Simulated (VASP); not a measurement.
# Cd in VASP: single point with PBE

Aim: the single point of Cd with PBE.

All numbers are computed with VASP 6.6.1; they aren't measurements. Logs are shortened: lines on timing, memory, paths and dates and some standing lists are left out, and cuts for length are marked.

## 1. The cell of the first run

The typed cell holds 1 atom: a = 3.181 Å, b = 3.181 Å, c = 3.183 Å, α = 119.98°, β = 119.98°, γ = 60.01°.

This isn't the form of Cd at room conditions, which is hcp.

## 2. Single point, PBE

The input, INCAR:

```
PREC = Accurate
ENCUT = 520
EDIFF = 1E-6
ISMEAR = 0
SIGMA = 0.1
LREAL = F
LASPH = T
NELM = 100
ALGO = Fast
ISIF = 2
LWAVE = F
LCHARG = T
GGA = PE
LELF = T
LVHAR = T
NBANDS = 12
```

The input, KPOINTS:

```
regular mesh
0
Gamma
  14 14 14
```

The input, POSCAR:

```
Cd
1.0
    2.6886889577     -1.5905746763     -0.5986891791
    2.6886889577      1.5905746763     -0.5986891791
   -1.2277122073      0.0000000000      2.9363019461
Cd
1
Direct
    0.5000000000      0.5000000000      0.5000000000
```

Potentials or basis: VASP PAW PBE potentials, release 64 (Cd).

Run with:

```console
> cat potpaw_PBE.64/Cd/POTCAR > POTCAR
> mpirun -np 1 vasp_std > vasp.out
```

OUTCAR:

```text
PREC = Accurate
   ENCUT = 520
   EDIFF = 1E-6
   ISMEAR = 0
   LREAL = F
   LASPH = T
   NELM = 100
   ISIF = 2
   GGA = PE

 ion  position               nearest neighbor table
   1  0.500  0.500  0.500-

  LATTYP: Found a base centered monoclinic cell.
 ALAT       =     5.5090750746
 B/A-ratio  =     0.5774380108
 C/A-ratio  =     0.5777071372
 COS(beta)  =    -0.5770564079

  Lattice vectors:

 A1 = (   2.6886889577,  -1.5905746763,  -0.5986891791)
 A2 = (   2.6886889577,   1.5905746763,  -0.5986891791)
 A3 = (  -1.2277122073,   0.0000000000,   2.9363019461)

Analysis of symmetry for initial positions (statically):
=====================================================================
 Subroutine PRICEL returns:
 Original cell was already a primitive cell.

 Routine SETGRP: Setting up the symmetry group for a
 base centered monoclinic supercell.

 Subroutine GETGRP returns: Found  4 space group operations
 (whereof  4 operations were pure point group operations)
 out of a pool of  4 trial point group operations.

The static configuration has the point symmetry C_2h.

Analysis of symmetry for dynamics (positions and initial velocities):
=====================================================================
 Subroutine PRICEL returns:
 Original cell was already a primitive cell.

 Routine SETGRP: Setting up the symmetry group for a
 base centered monoclinic supercell.

 Subroutine GETGRP returns: Found  4 space group operations
 (whereof  4 operations were pure point group operations)
 out of a pool of  4 trial point group operations.

The dynamic configuration has the point symmetry C_2h.

 Subroutine INISYM returns: Found  4 space group operations
 (whereof  4 operations are pure point group operations),
 and found     1 'primitive' translations

----------------------------------------------------------------------------------------

                                     Primitive cell

  volume of cell :      22.7763

  direct lattice vectors                    reciprocal lattice vectors
     2.688688958 -1.590574676 -0.598689179     0.205055187 -0.314351792  0.085736672
     2.688688958  1.590574676 -0.598689179     0.205055187  0.314351792  0.085736672
    -1.227712207  0.000000000  2.936301946     0.083618323  0.000000000  0.375526515

  length of vectors
     3.180786828  3.180786828  3.182631990     0.384987605  0.384987605  0.384723520

  position of ions in fractional coordinates (direct lattice)
     0.500000000  0.500000000  0.500000000

  ion indices of the primitive-cell ions
   primitive index   ion index
                 1           1

----------------------------------------------------------------------------------------

 KPOINTS: regular mesh

Automatic generation of k-mesh.
 Grid dimensions read from file:
 generate k-points for:   14   14   14

 Generating k-lattice:

  Cartesian coordinates                     Fractional coordinates (reciprocal lattice)
     0.014646799 -0.022453699  0.006124048     0.071428571  0.000000000  0.000000000
     0.014646799  0.022453699  0.006124048     0.000000000  0.071428571  0.000000000
     0.005972737  0.000000000  0.026823322     0.000000000  0.000000000  0.071428571

  Length of vectors
     0.027499115  0.027499115  0.027480251

  Shift w.r.t. Gamma in fractional coordinates (k-lattice)
     0.000000000  0.000000000  0.000000000

 Subroutine IBZKPT returns following result:
 ===========================================

 Found    744 irreducible k-points:

 Following reciprocal coordinates:
            Coordinates               Weight
  0.000000  0.000000  0.000000      1.000000
  0.071429  0.000000  0.000000      4.000000
  0.142857  0.000000  0.000000      4.000000
  0.214286 -0.000000  0.000000      4.000000
  0.285714  0.000000  0.000000      4.000000
  0.357143  0.000000  0.000000      4.000000
[... 16 lines left out ...]
  0.214286  0.142857  0.000000      4.000000
  0.285714  0.142857  0.000000      4.000000
 [... further k-points ...]
   k-points           NKPTS =    744   k-points in BZ     NKDIM =    744   number of bands    NBANDS=     12
   number of dos      NEDOS =    301   number of ions     NIONS =      1
   total plane-waves  NPLWV =  13824
   dimension x,y,z NGX =    24 NGY =   24 NGZ =   24
   dimension x,y,z NGXF=    48 NGYF=   48 NGZF=   48
   ions per type =               1
   NGX,Y,Z   is equivalent  to a cutoff of  12.54, 12.54, 12.54 a.u.
   NGXF,Y,Z  is equivalent  to a cutoff of  25.09, 25.09, 25.07 a.u.
 SYSTEM =  unknown system
   PREC   = accura    normal or accurate (medium, high low for compatibility)
   ISTART =      0    job   : 0-new  1-cont  2-samecut
   ICHARG =      2    charge: 1-file 2-atom 10-const
   ISPIN  =      1    spin polarized calculation?
   LNONCOLLINEAR =      F non collinear calculations
   LSORBIT =      F    spin-orbit coupling
   LASPH  =      T    aspherical Exc in radial PAW
   ENCUT  =  520.0 eV  38.22 Ry    6.18 a.u.   5.91  5.91  5.92*2*pi/ulx,y,z
   NELM   =    100;   NELMIN=  2; NELMDL= -5     # of ELM steps
   EDIFF  = 0.1E-05   stopping-criterion for ELM
   LREAL  =      F    real-space projection
   EDIFFG = 0.1E-04   stopping-criterion for IOM
   NSW    =      0    number of steps for IOM
   IBRION =     -1    ionic relax: 0-MD 1-quasi-New 2-CG
   NFREE  =      0    steps in history (QN), initial steepest desc. (CG)
   ISIF   =      2    stress and relaxation
   ISYM   =      2    0-nonsym 1-usesym 2-fastsym
   POTIM  = 0.5000    time-step for ionic-motion
   TEBEG  =    0.0;   TEEND  =   0.0 temperature during run
   PSTRESS=    0.0 pullay stress
   NELECT =      12.0000    total number of electrons
   NUPDOWN=      -1.0000    fix difference up-down
   EMIN   =  10.00;   EMAX   =-10.00  energy-range for DOS
   EFERMI =   0.00;   METHOD = LEGACY
   ISMEAR =     0;   SIGMA  =   0.10  broadening in eV -4-tet -1-fermi 0-gaus
   EFERMI_NEDOS =   21; number of points for ismear=-14 and -15
   IALGO  =     68    algorithm
   IMIX   =      4    mixing-type and parameters
     AMIX     =   0.40;   BMIX     =  1.00
     AMIX_MAG =   1.60;   BMIX_MAG =  1.00
  volume/ion in A,a.u.               =      22.78       153.70
  Fermi-wavevector in a.u.,A,eV,Ry     =   1.322231  2.498654 23.786985  1.748294
  Thomas-Fermi vector in A             =   2.451927
   LORBIT       =      0    0 simple, 1 ext, 2 COOP (PROOUT), +10 PAW based schemes
   GGA     = PE    functional components
   LHFCALC =     F    Hartree Fock is set to
   AEXX    =    0.0000 exact exchange contribution
   IVDW    =     0    specifies the selected vdW correction
   LEPSILON=     F    determine dielectric tensor
   LRPA    =     F    only Hartree local field effects (RPA)
 non-spin polarized calculation
 RMM-DIIS sequential band-by-band and
 Gauss-broadening in eV      SIGMA  =   0.10
  energy-cutoff  :      520.00
  volume of cell :       22.78
 maximum number of plane-waves:       624
   NGX = 11   NGY = 11   NGZ = 11

 number of electron      11.9999992 magnetization

 Free energy of the ion-electron system (eV)
  ---------------------------------------------------
  ext. energy  EPLUGINS =         0.00000000
  ---------------------------------------------------
  free energy    TOTEN  =        -0.74735370 eV

  energy without entropy =       -0.74679113  energy(sigma->0) =       -0.74707242

 E-fermi :   2.4936     XC(G=0): -10.7639

 val. band max:        2.3551852048   @ k =  -0.4286   0.4286   0.0000
 cond. band min:       2.5155203471   @ k =   0.1429   0.1429   0.3571
 fundamental gap:      0.1603351424
 Fermi energy:         2.4935556347

 k-point     1 :       0.0000    0.0000    0.0000
  band No.  band energies     occupation
      1      -6.4951      2.00000
      2      -6.4931      2.00000
      3      -6.4926      2.00000
      4      -6.0809      2.00000
      5      -6.0806      2.00000
      6      -5.9414      2.00000
      7      16.2785      0.00000
      8      17.0482      0.00000
      9      17.0735      0.00000
     10      17.0756      0.00000
     11      20.3584      0.00000
     12      20.3796      0.00000

 k-point     2 :       0.0714    0.0000    0.0000
  band No.  band energies     occupation
      1      -6.5059      2.00000
      2      -6.4754      2.00000
      3      -6.4731      2.00000
      4      -6.0854      2.00000
      5      -6.0851      2.00000
      6      -5.8118      2.00000
      7      15.1989      0.00000
      8      16.4740      0.00000
      9      16.8385      0.00000
     10      16.8606      0.00000
     11      20.7282      0.00000
     12      20.9677      0.00000

 k-point     3 :       0.1429    0.0000    0.0000
  band No.  band energies     occupation
      1      -6.5588      2.00000
      2      -6.4308      2.00000
      3      -6.4282      2.00000
      4      -6.0868      2.00000
      5      -6.0865      2.00000
      6      -5.4041      2.00000
      7      12.5707      0.00000
      8      16.3728      0.00000
      9      16.3956      0.00000
     10      16.4364      0.00000
     11      20.6585      0.00000
     12      21.5071      0.00000

 k-point     4 :       0.2143   -0.0000    0.0000
  band No.  band energies     occupation
      1      -6.6482      2.00000
      2      -6.4020      2.00000
      3      -6.3992      2.00000
      4      -6.0503      2.00000
      5      -6.0499      2.00000
      6      -4.7100      2.00000
      7       9.8982      0.00000
      8      15.8715      0.00000
      9      15.8891      0.00000
     10      16.3076      0.00000
     11      20.3045      0.00000
     12      20.8187      0.00000

 k-point     5 :       0.2857    0.0000    0.0000
  band No.  band energies     occupation
      1      -6.7509      2.00000
      2      -6.4156      2.00000
      3      -6.4127      2.00000
      4      -5.9601      2.00000
      5      -5.9594      2.00000
      6      -3.7384      2.00000
      7       7.3446      0.00000
      8      15.4101      0.00000
      9      15.4250      0.00000
     10      16.0380      0.00000
     11      19.8273      0.00000
     12      19.8365      0.00000
[... 228 lines left out ...]
      1      -6.5242      2.00000
      2      -6.4493      2.00000
      3      -6.4455      2.00000
      4      -6.1152      2.00000
      5      -6.0759      2.00000
      6      -5.5817      2.00000
      7      14.4286      0.00000
      8      14.4802      0.00000
      9      16.9712      0.00000
     10      17.4920      0.00000
     11      20.2168      0.00000
     12      20.5064      0.00000

 k-point    22 :       0.1429    0.1429    0.0000
  band No.  band energies     occupation
      1      -6.6060      2.00000
      2      -6.3554      2.00000
      3      -6.3543      2.00000
      4      -6.2444      2.00000
      5      -6.0217      2.00000
      6      -5.2174      2.00000
      7      14.2840      0.00000
      8      14.2986      0.00000
      9      15.1644      0.00000
     10      15.4333      0.00000
     11      18.0949      0.00000
     12      22.7671      0.00000

 k-point    23 :       0.2143    0.1429    0.0000
  band No.  band energies     occupation
      1      -6.6529      2.00000
      2      -6.3229      2.00000
      3      -6.2967      2.00000
      4      -6.2945      2.00000
      5      -5.9839      2.00000
      6      -4.7088      2.00000
      7      11.9989      0.00000
      8      13.5150      0.00000
      9      14.8938      0.00000
     10      16.3154      0.00000
     11      16.4838      0.00000
     12      22.7043      0.00000

 k-point    24 :       0.2857    0.1429    0.0000
  band No.  band energies     occupation
      1      -6.7000      2.00000
      2      -6.3816      2.00000
      3      -6.2727      2.00000
      4      -6.2512      2.00000
      5      -5.9102      2.00000
      6      -3.9144      2.00000
      7       9.3938      0.00000
      8      12.9679      0.00000
      9      14.5381      0.00000
     10      15.0085      0.00000
     11      17.9943      0.00000
     12      22.2643      0.00000

 [... further k-points ...]

------------------------ aborting loop because EDIFF is reached ----------------------------------------

  FORCE on cell =-STRESS in cart. coord.  units (eV):
  Direction    XX          YY          ZZ          XY          YZ          ZX
  --------------------------------------------------------------------------------------
  -------------------------------------------------------------------------------------
  Total        0.0425900      0.0410130      0.0349418      0.0000000      0.0000000     -0.0011598
  in kB        2.9959474      2.8850135      2.4579451      0.0000000      0.0000000     -0.0815853
  external PRESSURE =       2.7796353 kB  Pullay stress =       0.0000000 kB

 VOLUME and BASIS-vectors are now :
 -----------------------------------------------------------------------------
  energy-cutoff  :      520.00
  volume of cell :       22.78
      direct lattice vectors                 reciprocal lattice vectors
     2.688688958 -1.590574676 -0.598689179     0.205055187 -0.314351792  0.085736672
     2.688688958  1.590574676 -0.598689179     0.205055187  0.314351792  0.085736672
    -1.227712207  0.000000000  2.936301946     0.083618323  0.000000000  0.375526515

 POSITION                                       TOTAL-FORCE (eV/Angst)
 -----------------------------------------------------------------------------------
      2.07483      0.00000      0.86946         0.000000      0.000000      0.000000
 -----------------------------------------------------------------------------------
    total drift:                                0.000000     -0.000000     -0.000000

  FREE ENERGIE OF THE ION-ELECTRON SYSTEM (eV)
  ---------------------------------------------------
  free  energy   TOTEN  =        -0.7473536982 eV

  energy  without entropy=       -0.7467911328  energy(sigma->0) =       -0.74707242
```

Run time: 3.2 min. Hardware: 1 thread of AMD EPYC 7R43 (Zen 3), shared host; peak memory 0.26 GiB.

What came out:

| Quantity | Value |
| --- | --- |
| Free energy | -0.7474 eV |
| Pressure | 0.3 GPa |
| Band gap on the k mesh | zero (bands 6 and 7 overlap by 2.79 eV) |

The gap in the log of VASP goes by the Fermi energy; the results here count the filled bands.